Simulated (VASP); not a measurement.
# Si48C47 (a cell with a defect) in VASP: notebook

Si48C47 (a cell with a defect) is run at these levels: PBEsol; tasks: single point.

All numbers are computed with VASP 6.6.1; they aren't measurements. Logs are shortened: lines on timing, memory, paths and dates and some standing lists are left out, and cuts for length are marked.

### Step 1. The cell of the first run

The cell holds a defect, 95 atoms: a = 9.234 Å, b = 10.663 Å, c = 10.076 Å, α = 90.00°, β = 90.00°, γ = 90.00°.

### Step 2. Single point, PBEsol, collinear spin

File INCAR:

```
SYSTEM = Si48C47
PREC = Accurate
ENCUT = 520
EDIFF = 1E-6
ISMEAR = -1
SIGMA = 0.05
LREAL = Auto
LASPH = .True.
NELM = 200
ALGO = Normal
ISIF = 2
LWAVE = .False.
LCHARG = .False.
ISPIN = 2
MAGMOM = 0 0 0 0 0 0.5 0.5 0 0 0.5 0 0 0 0 0 0 0 0.5 0 0 0 0 0 0 0 0 0 0 0 0 0 0 0 0 0 0 0 0 0 0 0 0 0 0 0 0 0 0 0 0 0 0 0 0 0 0 0 0 0 0 0 0 0 0 0 0 0 0 0 0 0 0 0 0 0 0 0 0 0 0 0 0 0 0 0 0 0 0 0 0 0 0 0 0 0
LORBIT = 11
GGA = PS
NELECT = 382.0
ISYM = -1
NBANDS = 247
GGA_COMPAT = .False.
KPAR = 1
```

File KPOINTS:

```
explicit points
1
Reciprocal
  0.25000000   0.25000000   0.25000000 1
```

File POSCAR:

```
Si48C47
1.0
    9.2342040000      0.0000000000      0.0000000000
    0.0000000000     10.6627400000      0.0000000000
    0.0000000000      0.0000000000     10.0759470000
Si C
48 47
Direct
    0.0007470000      0.9997020000      0.4995760000
    0.3358910000      0.0025900000      0.4992620000
    0.1700150000      0.2514080000      0.4983870000
    0.0015910000      0.4993120000      0.4983970000
    0.6663150000      0.0013960000      0.4996260000
    0.5062600000      0.2688660000      0.5027800000
    0.3545910000      0.4891610000      0.4894440000
    0.1688350000      0.7479910000      0.4983080000
    0.8332740000      0.2507490000      0.4991270000
    0.6522650000      0.4864470000      0.5031470000
    0.5003760000      0.7471910000      0.4983940000
    0.8320110000      0.7468430000      0.4992740000
    0.9997700000      0.1677120000      0.2507350000
    0.3344560000      0.1683340000      0.2518540000
    0.1658120000      0.4178940000      0.2493530000
    0.9992710000      0.6665800000      0.2496480000
    0.6647500000      0.1686470000      0.2515580000
    0.4910720000      0.4207840000      0.2590060000
    0.3320690000      0.6662940000      0.2488830000
    0.1665230000      0.9171510000      0.2502810000
    0.8302740000      0.4176360000      0.2513820000
    0.6654210000      0.6652120000      0.2517260000
    0.4997430000      0.9166870000      0.2504250000
    0.8326470000      0.9169200000      0.2508570000
    0.1675320000      0.0837900000      0.7492920000
    0.0008850000      0.3334560000      0.7491280000
    0.5005460000      0.0835440000      0.7505240000
    0.3352450000      0.3337280000      0.7491010000
    0.1690140000      0.5819740000      0.7459780000
    0.0004450000      0.8327900000      0.7488810000
    0.8334970000      0.0836050000      0.7497160000
    0.6666510000      0.3336410000      0.7516600000
    0.5008640000      0.5818840000      0.7490120000
    0.3340040000      0.8329990000      0.7488950000
    0.8342100000      0.5828210000      0.7501230000
    0.6668390000      0.8328770000      0.7492880000
    0.9999390000      0.0002560000      0.9999530000
    0.3335510000      0.0000340000      0.0004540000
    0.1670020000      0.2505930000      0.9999870000
    0.9997310000      0.5007110000      0.9994230000
    0.6662430000      0.0000810000      0.0006160000
    0.4995530000      0.2509140000      0.0014550000
    0.3318620000      0.5008150000      0.9976770000
    0.1662250000      0.7496230000      0.9988010000
    0.8331170000      0.2505520000      0.0009140000
    0.6655110000      0.5000950000      0.0014030000
    0.4998580000      0.7495330000      0.9997830000
    0.8331820000      0.7497670000      0.0002610000
    0.9995420000      0.0006280000      0.1875740000
    0.3329970000      0.0005610000      0.1878150000
    0.1664850000      0.2503180000      0.1869540000
    0.9978290000      0.5001370000      0.1866690000
    0.6663820000      0.0008160000      0.1878940000
    0.4988980000      0.2513300000      0.1875300000
    0.3280590000      0.5025700000      0.1809590000
    0.1654890000      0.7510010000      0.1863450000
    0.8328020000      0.2504850000      0.1878200000
    0.6642390000      0.5003030000      0.1877200000
    0.4995950000      0.7502350000      0.1868150000
    0.8323800000      0.7504830000      0.1877440000
    0.0004840000      0.9999270000      0.6873930000
    0.3339610000      0.9999690000      0.6871640000
    0.1676520000      0.2501760000      0.6867560000
    0.0009700000      0.4997020000      0.6861000000
    0.6670910000      0.9996860000      0.6874720000
    0.5012590000      0.2484030000      0.6921430000
    0.3357850000      0.4989620000      0.6848740000
    0.1673280000      0.7497810000      0.6859630000
    0.8336550000      0.2500630000      0.6875660000
    0.6692280000      0.5001770000      0.6921860000
    0.5003430000      0.7493780000      0.6866910000
    0.8336640000      0.7495520000      0.6870220000
    0.0013610000      0.1665650000      0.4386380000
    0.3375310000      0.1692980000      0.4386570000
    0.1689780000      0.4170730000      0.4361320000
    0.0006280000      0.6663930000      0.4374040000
    0.6671310000      0.1672810000      0.4384490000
    0.3343410000      0.6648470000      0.4358960000
    0.1681050000      0.9167810000      0.4382060000
    0.8335710000      0.4168370000      0.4384410000
    0.6659050000      0.6625690000      0.4386210000
    0.5007820000      0.9159890000      0.4383090000
    0.8334910000      0.9155980000      0.4387890000
    0.1667620000      0.0834700000      0.9377440000
    0.9999260000      0.3335180000      0.9376320000
    0.4999150000      0.0826290000      0.9388760000
    0.3329340000      0.3335320000      0.9375560000
    0.1652700000      0.5840300000      0.9344450000
    0.9996710000      0.8337590000      0.9373060000
    0.8331880000      0.0835540000      0.9381550000
    0.6669980000      0.3332760000      0.9397290000
    0.4996010000      0.5836690000      0.9374390000
    0.3331550000      0.8333790000      0.9373800000
    0.8336110000      0.5838830000      0.9382320000
    0.6666990000      0.8333700000      0.9377360000
```

Potentials or basis: VASP PAW PBE potentials, release 64 (Si, C).

Started as:

```sh
cat potpaw_PBE.64/Si/POTCAR potpaw_PBE.64/C/POTCAR > POTCAR
mpirun -np 4 vasp_std > vasp.out
```

OUTCAR:

```text
SYSTEM = Si48C47
   PREC = Accurate
   ENCUT = 520
   EDIFF = 1E-6
   ISMEAR = -1
   LREAL = Auto
   LASPH = .True.
   NELM = 200
   ISIF = 2
   ISPIN = 2
   LORBIT = 11
   GGA = PS
   NELECT = 382.0
   ISYM = -1

 ion  position               nearest neighbor table
   1  0.001  1.000  0.500-  73 1.88  79 1.88  83 1.89  61 1.89  20 3.07  24 3.08  30 3.08  13 3.08
                            25 3.08   5 3.09  31 3.09   9 3.09   2 3.09   8 3.10   3 3.11  12 3.11
   2  0.336  0.003  0.499-  74 1.88  82 1.88  62 1.89  79 1.90   5 3.05  14 3.06   3 3.06  23 3.07
                            27 3.08  25 3.08  20 3.09   1 3.09  34 3.10  11 3.12   8 3.12
   3  0.170  0.251  0.498-  75 1.87  74 1.88  63 1.90  73 1.90  14 3.04   7 3.06   2 3.06   4 3.07
                            15 3.07  28 3.08  13 3.08  25 3.10  26 3.10   1 3.11   9 3.11   6 3.11
   4  0.002  0.499  0.498-  80 1.88  76 1.88  75 1.88  64 1.89  15 3.06  29 3.06   3 3.07   8 3.07
                            12 3.07   9 3.07  21 3.08  16 3.08  26 3.08  35 3.10
   5  0.666  0.001  0.500-  77 1.87  82 1.88  65 1.89  83 1.90   2 3.05  17 3.07   9 3.07  24 3.07
                            23 3.08  27 3.08  31 3.08   1 3.09  36 3.09  11 3.11  12 3.12
   6  0.506  0.269  0.503-  66 1.92  77 1.95  74 1.99  10 2.68   7 2.74  18 2.95  32 2.99  28 3.02
                             9 3.03   3 3.11  17 3.11
   7  0.355  0.489  0.489-  75 1.95  78 1.96  67 1.98   6 2.74  18 2.74  10 2.75   3 3.06  11 3.06
                            15 3.08  19 3.08  28 3.10  33 3.11
   8  0.169  0.748  0.498-  78 1.88  76 1.88  68 1.89  79 1.90  19 3.06  29 3.06  11 3.06   4 3.07
                            16 3.08  20 3.08  34 3.09  30 3.10   1 3.10  12 3.11   2 3.12
   9  0.833  0.251  0.499-  80 1.87  77 1.88  73 1.89  69 1.90  10 3.02   6 3.03  21 3.07  17 3.07
                            13 3.07   4 3.07   5 3.07  26 3.09  31 3.09   1 3.09  32 3.10   3 3.11
  10  0.652  0.486  0.503-  70 1.92  80 1.94  81 1.99   6 2.68   7 2.75  18 2.96  32 2.99   9 3.02
                            33 3.02  21 3.11  11 3.11
  11  0.500  0.747  0.498-  81 1.87  78 1.88  71 1.90  82 1.90  22 3.04   8 3.06  12 3.06   7 3.06
                            19 3.08  33 3.08  23 3.08  34 3.09  36 3.10   5 3.11  10 3.11   2 3.12
  12  0.832  0.747  0.499-  81 1.88  76 1.88  72 1.89  83 1.90  22 3.06  11 3.06   4 3.07  16 3.07
                            35 3.07  36 3.08  24 3.09  30 3.10   8 3.11   1 3.11   5 3.12
  13  1.000  0.168  0.251-  57 1.89  51 1.89  49 1.89  73 1.89   9 3.07  15 3.08  45 3.08   3 3.08
                             1 3.08  20 3.08  24 3.09  39 3.09  21 3.09  14 3.09  17 3.09  37 3.09
  14  0.334  0.168  0.252-  54 1.87  74 1.88  51 1.90  50 1.90   3 3.04  17 3.05   2 3.06  18 3.06
                            42 3.08  15 3.08  23 3.09  13 3.09  20 3.09  39 3.10  38 3.10
  15  0.166  0.418  0.249-  55 1.88  75 1.88  52 1.89  51 1.89  18 3.01   4 3.06  19 3.06  16 3.07
                             3 3.07  13 3.08   7 3.08  40 3.08  39 3.08  14 3.08  43 3.09  21 3.10
  16  0.999  0.667  0.250-  52 1.88  60 1.89  56 1.89  76 1.89  15 3.07  19 3.07  12 3.07  48 3.07
                             4 3.08  21 3.08   8 3.08  40 3.08  24 3.08  22 3.08  20 3.09  44 3.09
  17  0.665  0.169  0.252-  54 1.88  77 1.88  57 1.89  53 1.90  14 3.05  21 3.06   9 3.07   5 3.07
                            42 3.07  23 3.09  45 3.09  13 3.09  24 3.10  41 3.10   6 3.11  18 3.13
  18  0.491  0.421  0.259-  55 1.91  54 1.95  58 1.95   7 2.74   6 2.95  10 2.96  19 3.00  15 3.01
                            14 3.06  22 3.06  17 3.13  21 3.13  43 3.13
  19  0.332  0.666  0.249-  55 1.88  78 1.88  56 1.89  59 1.89  18 3.00   8 3.06  15 3.06  16 3.07
                            22 3.08  11 3.08  44 3.08   7 3.08  47 3.08  20 3.08  43 3.09  23 3.09
  20  0.167  0.917  0.250-  50 1.88  56 1.89  49 1.89  79 1.89   1 3.07  23 3.08  19 3.08  38 3.08
                             8 3.08  24 3.08  13 3.08  37 3.08  16 3.09   2 3.09  14 3.09  44 3.10
  21  0.830  0.418  0.251-  58 1.88  80 1.89  57 1.89  52 1.90  22 3.05  17 3.06   9 3.07  46 3.07
                             4 3.08  16 3.08  45 3.09  13 3.09  15 3.10  10 3.11  40 3.11  18 3.13
  22  0.665  0.665  0.252-  58 1.87  81 1.88  59 1.90  60 1.90  11 3.04  21 3.05  12 3.06  18 3.06
                            46 3.08  19 3.08  16 3.08  23 3.09  24 3.10  47 3.10  48 3.10
  23  0.500  0.917  0.250-  59 1.89  50 1.89  53 1.89  82 1.89   2 3.07  24 3.07  20 3.08   5 3.08
                            38 3.08  41 3.08  11 3.08  19 3.09  14 3.09  22 3.09  17 3.09  47 3.09
  24  0.833  0.917  0.251-  60 1.89  53 1.89  49 1.89  83 1.89  23 3.07   5 3.07   1 3.08  16 3.08
                            41 3.08  20 3.08  13 3.09  48 3.09  12 3.09  37 3.09  22 3.10  17 3.10
  25  0.168  0.084  0.749-  63 1.88  62 1.88  61 1.89  84 1.90  26 3.07  27 3.08  28 3.08   1 3.08
                             2 3.08  34 3.08  31 3.08  30 3.09  39 3.09  38 3.09  37 3.09   3 3.10
  26  0.001  0.333  0.749-  64 1.88  63 1.89  69 1.89  85 1.90  29 3.07  35 3.07  25 3.07  31 3.08
[... 388 lines left out ...]

 spin component 1

 k-point     1 :       0.2500    0.2500    0.2500
  band No.  band energies     occupation
      1      -7.2127      1.00000
      2      -6.6767      1.00000
      3      -6.5884      1.00000
      4      -6.4852      1.00000
      5      -6.0560      1.00000
      6      -5.9718      1.00000
[... 195 lines left out ...]
    202      11.6835      0.00000
    203      11.7357      0.00000
 Fermi energy:        10.0527430661

 spin component 2

 k-point     1 :       0.2500    0.2500    0.2500
  band No.  band energies     occupation
      1      -7.2009      1.00000
      2      -6.6653      1.00000
      3      -6.5731      1.00000
      4      -6.4713      1.00000
      5      -6.0391      1.00000
      6      -5.9598      1.00000
[... 195 lines left out ...]
    202      11.7230      0.00000
    203      11.7554      0.00000
 [bands above 203 left out]

------------------------ aborting loop because EDIFF is reached ----------------------------------------

  FORCE on cell =-STRESS in cart. coord.  units (eV):
  Direction    XX          YY          ZZ          XY          YZ          ZX
  --------------------------------------------------------------------------------------
  -------------------------------------------------------------------------------------
  Total       18.7859451     18.0264399     29.1414904      1.0172307     -2.0435675      5.7034029
  in kB       30.3381765     29.1116210     47.0617620      1.6427667     -3.3002391      9.2106541
  external PRESSURE =      35.5038532 kB  Pullay stress =       0.0000000 kB

 VOLUME and BASIS-vectors are now :
 -----------------------------------------------------------------------------
  energy-cutoff  :      520.00
  volume of cell :      992.10
      direct lattice vectors                 reciprocal lattice vectors
     9.234204000  0.000000000  0.000000000     0.108293037  0.000000000  0.000000000
     0.000000000 10.662740000  0.000000000     0.000000000  0.093784524  0.000000000
     0.000000000  0.000000000 10.075947000     0.000000000  0.000000000  0.099246254

 POSITION                                       TOTAL-FORCE (eV/Angst)
 -----------------------------------------------------------------------------------
      0.00690     10.65956      5.03370         0.001189      0.000057      0.002565
      3.10169      0.02762      5.03054        -0.000120     -0.004292      0.005058
      1.56995      2.68070      5.02172        -0.007804      0.007073      0.002590
      0.01469      5.32403      5.02182         0.004223     -0.004236      0.000408
      6.15289      0.01489      5.03421         0.003420     -0.001512      0.003996
      4.67491      2.86685      5.06598        -0.005850      0.000305     -0.015821
[... 87 lines left out ...]
      7.69773      6.22579      9.45358        -0.003661     -0.000489     -0.003781
      6.15643      8.88601      9.44858         0.001582     -0.000263     -0.003950
 -----------------------------------------------------------------------------------
    total drift:                               -0.007165     -0.009003      0.019547

  FREE ENERGIE OF THE ION-ELECTRON SYSTEM (eV)
  ---------------------------------------------------
  free  energy   TOTEN  =      -730.0575621345 eV

  energy  without entropy=     -730.0472110780  energy(sigma->0) =     -730.05238661

 total charge

# of ion       s       p       d       tot
------------------------------------------
    1        0.712   0.974   0.000   1.686
    2        0.712   0.968   0.000   1.680
    3        0.714   0.973   0.000   1.686
    4        0.714   0.971   0.000   1.685
    5        0.712   0.973   0.000   1.685
    6        0.729   0.874   0.000   1.603
[... 87 lines left out ...]
   94        0.836   1.704   0.000   2.541
   95        0.834   1.701   0.000   2.536
--------------------------------------------------
tot         73.489 126.223   0.000 199.712

 magnetization (x)

# of ion       s       p       d       tot
------------------------------------------
    1        0.001   0.002   0.000   0.002
    2        0.004   0.007   0.000   0.010
    3        0.000   0.000   0.000   0.000
    4        0.005   0.010   0.000   0.015
    5        0.002   0.005   0.000   0.007
    6        0.041   0.071   0.000   0.112
[... 87 lines left out ...]
   94        0.001   0.003   0.000   0.005
   95        0.000  -0.000   0.000  -0.000
--------------------------------------------------
tot          0.242   0.574   0.000   0.816
```

Wall time 2.4 min (4 MPI ranks of Intel Xeon 6975P-C (Granite Rapids), shared host); peak memory 0.49 GiB.

Results:

* Free energy: -730.0576 eV
* Largest force: 0.029 eV/Å
* Net moment: 1.96 μB per cell
* Site moments: Si +0.00, +0.01, +0.11, +0.14, -0.00, +0.03 (each value once); C +0.00, +0.02, -0.00, +0.01, +0.03, +0.04 (each value once) μB
* Valence electrons inside the program's atomic spheres: Si 1.69, 1.68, 1.60, 1.58, 1.61, 1.65, 1.70 (each value once); C 2.53, 2.52, 2.55, 2.54, 2.51 (each value once)

Forces in eV/Å, atoms in the order of the input:
```
Si   0.001  0.000  0.003
Si   0.000 -0.004  0.005
Si  -0.008  0.007  0.003
Si   0.004 -0.004  0.000
Si   0.003 -0.002  0.004
Si  -0.006  0.000 -0.016
Si  -0.003  0.004  0.024
Si  -0.002 -0.002  0.004
Si   0.004  0.003  0.006
Si  -0.009  0.001 -0.011
Si  -0.003  0.004  0.005
Si   0.006  0.001  0.005
Si   0.000 -0.004 -0.005
Si   0.001  0.001 -0.016
Si  -0.004  0.000 -0.001
Si  -0.001  0.000 -0.004
Si  -0.001  0.002 -0.008
Si   0.023 -0.016  0.003
Si   0.001  0.001 -0.004
Si  -0.004  0.000 -0.004
Si  -0.001  0.001  0.000
Si   0.002  0.001 -0.011
Si   0.002  0.001 -0.005
Si   0.004  0.002 -0.006
Si  -0.004 -0.002  0.003
Si   0.000  0.003  0.002
Si   0.000 -0.007  0.004
Si  -0.002  0.001  0.006
Si   0.002 -0.001  0.001
Si   0.002  0.002  0.002
Si   0.002 -0.002  0.003
Si   0.001 -0.002  0.004
Si  -0.004  0.003  0.003
Si   0.000 -0.001  0.003
Si   0.008  0.000  0.001
Si  -0.003  0.000  0.004
Si  -0.001  0.002  0.002
Si  -0.003  0.000  0.001
Si   0.003 -0.002  0.002
Si   0.001  0.002  0.001
Si   0.003  0.000  0.001
Si  -0.002  0.000  0.006
Si   0.002  0.001 -0.003
Si   0.000 -0.002  0.002
Si  -0.001  0.001  0.002
Si   0.003  0.002  0.005
Si   0.000  0.001  0.003
Si  -0.003  0.001  0.000
C    0.000  0.006 -0.001
C    0.003  0.000  0.001
C   -0.001 -0.002  0.001
C   -0.005 -0.002  0.000
C   -0.004 -0.002  0.000
C   -0.004  0.003 -0.003
C    0.001  0.010  0.004
C   -0.003  0.002  0.005
C    0.002 -0.005 -0.003
C   -0.002  0.004 -0.011
C    0.003  0.002 -0.003
C    0.002 -0.004  0.000
C    0.000  0.000 -0.002
C    0.004  0.003  0.003
C   -0.003  0.001  0.000
C   -0.004  0.002  0.003
C   -0.001  0.003 -0.002
C    0.008  0.010 -0.014
C   -0.007 -0.003  0.014
C   -0.002  0.003  0.005
C    0.000  0.000 -0.002
C   -0.003 -0.006 -0.009
C    0.000  0.001 -0.002
C    0.002  0.000  0.001
C    0.006  0.001  0.001
C    0.017  0.014  0.006
C   -0.004  0.000  0.002
C    0.003  0.003  0.001
C   -0.001  0.003  0.005
C    0.004  0.001  0.001
C    0.003 -0.001 -0.001
C    0.000  0.000  0.003
C   -0.002 -0.010 -0.003
C    0.004  0.003  0.001
C   -0.005 -0.001 -0.002
C    0.004  0.001 -0.004
C   -0.001 -0.007  0.002
C   -0.001  0.000 -0.013
C   -0.005  0.002 -0.003
C   -0.004 -0.011  0.003
C   -0.004 -0.007  0.002
C   -0.003  0.000  0.000
C   -0.005 -0.004 -0.002
C   -0.003 -0.005 -0.002
C   -0.004  0.001 -0.002
C   -0.004  0.000 -0.004
C    0.002  0.000 -0.004
```

Caveat: the cell carries a net charge on a neutralising background, which shifts energy and pressure; the cell is charged against a uniform background, so pressure and absolute levels hang on convention; the PAW data sets were made with another functional, which shifts forces and pressure a little.

(Part 1 of 3 ends here.)
